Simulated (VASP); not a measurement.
# InAs in VASP: single point with PBE

Aim: the single point of InAs with PBE.

Everything below comes from runs of VASP 6.6.1. Logs are shortened: lines on timing, memory, paths and dates and some standing lists are left out, and cuts for length are marked.

## 1. The cell of the first run

The cell holds a slab with vacuum, 8 atoms: a = 4.375 Å, b = 6.187 Å, c = 22.562 Å, α = 90.00°, β = 90.00°, γ = 90.00°.

## 2. Single point, PBE

The input, POSCAR:

```
InAs
1.0
    4.3748353788      0.0000000000      0.0000000000
    0.0000000000      6.1869515259      0.0000000000
    0.0000000000      0.0000000000     22.5623000000
In As
4 4
Direct
    0.0000000000      0.8750000000      0.3545748202
    0.5000000000      0.3750000000      0.4515249397
    0.0000000000      0.8750000000      0.5484750597
    0.5000000000      0.3750000000      0.6454251798
    0.5000000000      0.6250000000      0.3545748202
    0.0000000000      0.1250000000      0.4515249397
    0.5000000000      0.6250000000      0.5484750597
    0.0000000000      0.1250000000      0.6454251798
```

The input, INCAR.step1:

```
PREC = Accurate
ENCUT = 520
EDIFF = 1E-7
ISMEAR = -1
SIGMA = 0.02
LREAL = F
LASPH = T
NELM = 100
ALGO = Normal
ISIF = 2
LWAVE = F
LCHARG = T
LDIPOL = T
IDIPOL = 3
DIPOL = 0.5 0.5 0.500
GGA = PE
NBANDS = 46
```

The input, KPOINTS.step1:

```
Automatic mesh
0
Gamma
  6 4 1
```

The input, INCAR.step2:

```
PREC = Accurate
ENCUT = 520
EDIFF = 1E-7
ISMEAR = 0
SIGMA = 0.02
LREAL = F
LASPH = T
NELM = 100
ALGO = Normal
ISIF = 2
LWAVE = F
LCHARG = F
LDIPOL = T
IDIPOL = 3
DIPOL = 0.5 0.5 0.500
GGA = PE
LORBIT = 10
NEDOS = 1001
ICHARG = 11
```

The input, KPOINTS.step2:

```
Automatic mesh
0
Gamma
  9 6 1
```

Potentials or basis: VASP PAW PBE potentials, release 64 (In_d, As).

Run with:

```
> cat potpaw_PBE.64/In_d/POTCAR potpaw_PBE.64/As/POTCAR > POTCAR
> cp INCAR.step1 INCAR
> cp KPOINTS.step1 KPOINTS
> mpirun -np 1 vasp_std > vasp.out
> cp INCAR.step2 INCAR
> cp KPOINTS.step2 KPOINTS
> mpirun -np 1 vasp_std > vasp.out
```

OUTCAR:

```text
PREC = Accurate
   ENCUT = 520
   EDIFF = 1E-7
   ISMEAR = 0
   LREAL = F
   LASPH = T
   NELM = 100
   ISIF = 2
   GGA = PE
   LORBIT = 10
   ICHARG = 11

 ion  position               nearest neighbor table
   1  0.000  0.875  0.355-   6 2.68   5 2.68   5 2.68
   2  0.500  0.375  0.452-   5 2.68   6 2.68   6 2.68   7 2.68
   3  0.000  0.875  0.548-   7 2.68   7 2.68   6 2.68   8 2.68
   4  0.500  0.375  0.645-   8 2.68   8 2.68   7 2.68
   5  0.500  0.625  0.355-   2 2.68   1 2.68   1 2.68
   6  0.000  0.125  0.452-   1 2.68   2 2.68   2 2.68   3 2.68
   7  0.500  0.625  0.548-   3 2.68   3 2.68   2 2.68   4 2.68
   8  0.000  0.125  0.645-   4 2.68   4 2.68   3 2.68

  LATTYP: Found a simple orthorhombic cell.
 ALAT       =     4.3748353788
 B/A-ratio  =     1.4142135624
 C/A-ratio  =     5.1572911999

  Lattice vectors:

 A1 = (   4.3748353788,   0.0000000000,   0.0000000000)
 A2 = (   0.0000000000,   6.1869515259,   0.0000000000)
 A3 = (   0.0000000000,   0.0000000000,  22.5623000000)

Analysis of symmetry for initial positions (statically):
=====================================================================
 Subroutine PRICEL returns:
 Original cell was already a primitive cell.

 Routine SETGRP: Setting up the symmetry group for a
 simple orthorhombic supercell.

 Subroutine GETGRP returns: Found  4 space group operations
 (whereof  2 operations were pure point group operations)
 out of a pool of  8 trial point group operations.

The static configuration has the point symmetry C_1h.
 The point group associated with its full space group is C_2v.

Analysis of symmetry for dynamics (positions and initial velocities):
=====================================================================
 Subroutine PRICEL returns:
 Original cell was already a primitive cell.

 Routine SETGRP: Setting up the symmetry group for a
 simple orthorhombic supercell.

 Subroutine GETGRP returns: Found  4 space group operations
 (whereof  2 operations were pure point group operations)
 out of a pool of  8 trial point group operations.

The dynamic configuration has the point symmetry C_1h.
 The point group associated with its full space group is C_2v.

 Subroutine INISYM returns: Found  4 space group operations
 (whereof  2 operations are pure point group operations),
 and found     1 'primitive' translations

----------------------------------------------------------------------------------------

                                     Primitive cell

  volume of cell :     610.6914

  direct lattice vectors                    reciprocal lattice vectors
     4.374835379  0.000000000  0.000000000     0.228580030  0.000000000  0.000000000
     0.000000000  6.186951526  0.000000000     0.000000000  0.161630489  0.000000000
     0.000000000  0.000000000 22.562300000     0.000000000  0.000000000  0.044321723

  length of vectors
     4.374835379  6.186951526 22.562300000     0.228580030  0.161630489  0.044321723

  position of ions in fractional coordinates (direct lattice)
     0.000000000  0.875000000  0.354574820
     0.500000000  0.375000000  0.451524940
     0.000000000  0.875000000  0.548475060
     0.500000000  0.375000000  0.645425180
     0.500000000  0.625000000  0.354574820
     0.000000000  0.125000000  0.451524940
     0.500000000  0.625000000  0.548475060
     0.000000000  0.125000000  0.645425180

  ion indices of the primitive-cell ions
   primitive index   ion index
                 1           1
                 2           2
                 3           3
                 4           4
                 5           5
                 6           6
                 7           7
                 8           8

----------------------------------------------------------------------------------------

 KPOINTS: Automatic mesh

Automatic generation of k-mesh.
 Grid dimensions read from file:
 generate k-points for:    9    6    1

 Generating k-lattice:

  Cartesian coordinates                     Fractional coordinates (reciprocal lattice)
     0.025397781  0.000000000  0.000000000     0.111111111  0.000000000  0.000000000
     0.000000000  0.026938415  0.000000000     0.000000000  0.166666667  0.000000000
     0.000000000  0.000000000  0.044321723     0.000000000  0.000000000  1.000000000

  Length of vectors
     0.025397781  0.026938415  0.044321723

  Shift w.r.t. Gamma in fractional coordinates (k-lattice)
     0.000000000  0.000000000  0.000000000

 Subroutine IBZKPT returns following result:
 ===========================================

 Found     20 irreducible k-points:

 Following reciprocal coordinates:
            Coordinates               Weight
  0.000000  0.000000  0.000000      1.000000
  0.111111  0.000000  0.000000      2.000000
  0.222222  0.000000  0.000000      2.000000
  0.333333  0.000000  0.000000      2.000000
  0.444444  0.000000  0.000000      2.000000
  0.000000  0.166667  0.000000      2.000000
[... 12 lines left out ...]
  0.333333  0.500000  0.000000      2.000000
  0.444444  0.500000  0.000000      2.000000
   k-points           NKPTS =     20   k-points in BZ     NKDIM =     20   number of bands    NBANDS=     43
   number of dos      NEDOS =   1001   number of ions     NIONS =      8
   total plane-waves  NPLWV = 290304
   dimension x,y,z NGX =    36 NGY =   48 NGZ =  168
   dimension x,y,z NGXF=    72 NGYF=   96 NGZF=  336
   ions per type =               4   4
   NGX,Y,Z   is equivalent  to a cutoff of  13.68, 12.90, 12.38 a.u.
   NGXF,Y,Z  is equivalent  to a cutoff of  27.36, 25.80, 24.76 a.u.
 SYSTEM =  unknown system
   PREC   = accura    normal or accurate (medium, high low for compatibility)
   ISTART =      0    job   : 0-new  1-cont  2-samecut
   ICHARG =     11    charge: 1-file 2-atom 10-const
   ISPIN  =      1    spin polarized calculation?
   LNONCOLLINEAR =      F non collinear calculations
   LSORBIT =      F    spin-orbit coupling
   LASPH  =      T    aspherical Exc in radial PAW
   ENCUT  =  520.0 eV  38.22 Ry    6.18 a.u.   8.13 11.50 41.95*2*pi/ulx,y,z
   NELM   =    100;   NELMIN=  2; NELMDL=  0     # of ELM steps
   EDIFF  = 0.1E-06   stopping-criterion for ELM
   LREAL  =      F    real-space projection
   EDIFFG = 0.1E-05   stopping-criterion for IOM
   NSW    =      0    number of steps for IOM
   IBRION =     -1    ionic relax: 0-MD 1-quasi-New 2-CG
   NFREE  =      0    steps in history (QN), initial steepest desc. (CG)
   ISIF   =      2    stress and relaxation
   ISYM   =      2    0-nonsym 1-usesym 2-fastsym
   POTIM  = 0.5000    time-step for ionic-motion
   TEBEG  =    0.0;   TEEND  =   0.0 temperature during run
   PSTRESS=    0.0 pullay stress
   NELECT =      72.0000    total number of electrons
   NUPDOWN=      -1.0000    fix difference up-down
   EMIN   =  10.00;   EMAX   =-10.00  energy-range for DOS
   EFERMI =   0.00;   METHOD = LEGACY
   ISMEAR =     0;   SIGMA  =   0.02  broadening in eV -4-tet -1-fermi 0-gaus
   EFERMI_NEDOS =   21; number of points for ismear=-14 and -15
   IALGO  =     38    algorithm
   IMIX   =      4    mixing-type and parameters
     AMIX     =   0.40;   BMIX     =  1.00
     AMIX_MAG =   1.60;   BMIX_MAG =  1.00
  volume/ion in A,a.u.               =      76.34       515.14
  Fermi-wavevector in a.u.,A,eV,Ry     =   0.802746  1.516971  8.767620  0.644402
  Thomas-Fermi vector in A             =   1.910483
   LORBIT       =     10    0 simple, 1 ext, 2 COOP (PROOUT), +10 PAW based schemes
   GGA     = PE    functional components
   LHFCALC =     F    Hartree Fock is set to
   AEXX    =    0.0000 exact exchange contribution
   IVDW    =     0    specifies the selected vdW correction
   LEPSILON=     F    determine dielectric tensor
   LRPA    =     F    only Hartree local field effects (RPA)
 non-spin polarized calculation
 Gauss-broadening in eV      SIGMA  =   0.02
  energy-cutoff  :      520.00
  volume of cell :      610.69
 maximum number of plane-waves:     16498
 NGX is ok and might be reduce to    36

 number of electron      71.9999978 magnetization

 dipolmoment           0.000000      0.000000     -0.000000 electrons x Angstroem

 Free energy of the ion-electron system (eV)
  ---------------------------------------------------
  ext. energy  EPLUGINS =         0.00000000
  ---------------------------------------------------
  free energy    TOTEN  =       -28.27532767 eV

  energy without entropy =      -28.27532767  energy(sigma->0) =      -28.27532767

 E-fermi :  -1.2770     XC(G=0):  -4.0497

 val. band max:       -1.3624153318   @ k =   0.0000   0.0000   0.0000
 cond. band min:      -0.8883496729   @ k =   0.0000   0.0000   0.0000
 fundamental gap:      0.4740656588
 Fermi energy:        -1.2769788493

 k-point     1 :       0.0000    0.0000    0.0000
  band No.  band energies     occupation
      1     -15.7614      2.00000
      2     -15.7461      2.00000
      3     -15.7314      2.00000
      4     -15.7295      2.00000
      5     -15.6657      2.00000
      6     -15.6655      2.00000
[... 35 lines left out ...]
     42       1.5287      0.00000
     43       2.0145      0.00000

 k-point     2 :       0.1111    0.0000    0.0000
  band No.  band energies     occupation
      1     -15.7598      2.00000
      2     -15.7460      2.00000
      3     -15.7306      2.00000
      4     -15.7287      2.00000
      5     -15.6729      2.00000
      6     -15.6711      2.00000
[... 35 lines left out ...]
     42       1.9836      0.00000
     43       2.1623      0.00000

 k-point     3 :       0.2222    0.0000    0.0000
  band No.  band energies     occupation
      1     -15.7566      2.00000
      2     -15.7476      2.00000
      3     -15.7291      2.00000
      4     -15.7263      2.00000
      5     -15.6871      2.00000
      6     -15.6833      2.00000
[... 35 lines left out ...]
     42       1.9489      0.00000
     43       2.4217      0.00000

 k-point     4 :       0.3333    0.0000    0.0000
  band No.  band energies     occupation
      1     -15.7546      2.00000
      2     -15.7512      2.00000
      3     -15.7296      2.00000
      4     -15.7253      2.00000
      5     -15.6977      2.00000
      6     -15.6947      2.00000
[... 679 lines left out ...]
     42       2.4381      0.00000
     43       3.0994      0.00000

 k-point    19 :       0.3333    0.5000    0.0000
  band No.  band energies     occupation
      1     -15.7447      2.00000
      2     -15.7447      2.00000
      3     -15.7280      2.00000
      4     -15.7280      2.00000
      5     -15.6949      2.00000
      6     -15.6949      2.00000
[... 35 lines left out ...]
     42       2.6588      0.00000
     43       3.1964      0.00000

 k-point    20 :       0.4444    0.5000    0.0000
  band No.  band energies     occupation
      1     -15.7458      2.00000
      2     -15.7458      2.00000
      3     -15.7289      2.00000
      4     -15.7289      2.00000
      5     -15.6999      2.00000
      6     -15.6999      2.00000
[... 35 lines left out ...]
     42       2.6450      0.00000
     43       3.1742      0.00000

------------------------ aborting loop because EDIFF is reached ----------------------------------------

 vacuum level on the upper side and lower side of the slab       (xc-potential included)        -0.015        -0.015

  FORCE on cell =-STRESS in cart. coord.  units (eV):
  Direction    XX          YY          ZZ          XY          YZ          ZX
  --------------------------------------------------------------------------------------
  -------------------------------------------------------------------------------------
  Total       -1.7757168     -1.5988250      0.6620930      0.0000000      0.0000000      0.0000000
  in kB       -4.6586757     -4.1945919      1.7370318      0.0000000      0.0000000      0.0000000
  external PRESSURE =      -2.3720786 kB  Pullay stress =       0.0000000 kB

 VOLUME and BASIS-vectors are now :
 -----------------------------------------------------------------------------
  energy-cutoff  :      520.00
  volume of cell :      610.69
      direct lattice vectors                 reciprocal lattice vectors
     4.374835379  0.000000000  0.000000000     0.228580030  0.000000000  0.000000000
     0.000000000  6.186951526  0.000000000     0.000000000  0.161630489  0.000000000
     0.000000000  0.000000000 22.562300000     0.000000000  0.000000000  0.044321723

 POSITION                                       TOTAL-FORCE (eV/Angst)
 -----------------------------------------------------------------------------------
      0.00000      5.41358      8.00002         0.000000     -0.695761      0.941654
      2.18742      2.32011     10.18744         0.000000      0.080992     -0.036001
      0.00000      5.41358     12.37486         0.000000      0.080992      0.036001
      2.18742      2.32011     14.56228         0.000000     -0.695761     -0.941654
      2.18742      3.86684      8.00002         0.000000      0.127358     -0.906959
      0.00000      0.77337     10.18744         0.000000      0.487410     -0.421795
      2.18742      3.86684     12.37486         0.000000      0.487410      0.421795
      0.00000      0.77337     14.56228         0.000000      0.127358      0.906959
 -----------------------------------------------------------------------------------
    total drift:                                0.000000      0.001611     -0.000025

  FREE ENERGIE OF THE ION-ELECTRON SYSTEM (eV)
  ---------------------------------------------------
  free  energy   TOTEN  =       -28.2753276682 eV

  energy  without entropy=      -28.2753276682  energy(sigma->0) =      -28.27532767

 vacuum level on the upper side and lower side of the slab         3.218         3.218

 total charge

# of ion       s       p       d       tot
------------------------------------------
    1        0.923   0.544   9.867  11.333
    2        0.862   0.657   9.877  11.397
    3        0.862   0.657   9.877  11.397
    4        0.923   0.544   9.867  11.333
    5        1.257   1.447   0.015   2.719
    6        1.240   1.502   0.020   2.762
    7        1.240   1.502   0.020   2.762
    8        1.257   1.447   0.015   2.719
--------------------------------------------------
tot          8.564   8.300  39.557  56.421
```

Run time: 31 min. Hardware: 1 thread of Intel Xeon 8259CL, shared host; peak memory 0.81 GiB.

What came out:

- Valence electrons inside the program's atomic spheres: In 11.33, 11.40 (each value once); As 2.72, 2.76 (each value once)

Caveat: spin-orbit coupling is left out, which moves the levels of the heavy elements.
